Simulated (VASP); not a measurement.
AlAg2: single point with PBE

System: AlAg2, a sheet with vacuum.

```
Al Ag
1.0
     4.27578    0.00000    0.00000
    -2.13789    3.70293    0.00000
     0.00000    0.00000   18.00000
Al Ag
1 2
Direct
  0.66667 0.33333 0.53862
  0.66667 0.33333 0.39862
  0.33333 0.66667 0.60138
```

The cell was built from a structure type or drawn by symmetry, and may not be a known phase.

```
Program                : VASP 6.6.1
Task                   : single point
Functional             : PBE
Potentials or basis    : VASP PAW PBE potentials, release 64 (Al, Ag)
Cutoff                 : 400 eV
k mesh                 : 6 × 6 × 1
Occupations            : gaussian, width 0.1 eV
Spin                   : no spin polarisation
Dipole correction      : yes
Further INCAR settings : ALGO = Normal; EDIFF = 1e-06; NBANDS = 20; NELMDL = -8
```

```json
{
 "Largest force": "0.455 eV/Å",
 "Band gap on the k mesh": "zero (an odd number of electrons rules out a gap without spin polarisation)"
}
```

Forces in eV/Å, atoms in the order of the input:
```
Al   0.000  0.000  0.120
Ag   0.000  0.000  0.335
Ag   0.000  0.000 -0.455
```

Levels at points of the mesh, in eV from the Fermi level:
```csv
k point,band 10,band 11,band 12,band 13,band 14,band 15
"(0.00, 0.00, 0.00)",-3.29,-3.29,-1.98,0.40,2.72,3.77
"(0.50, 0.00, 0.00)",-3.13,-2.62,-1.69,-0.05,1.85,2.31
```

Wall time 95 s on 1 thread of Intel Xeon 8259CL (shared host), peak memory 0.29 GiB.
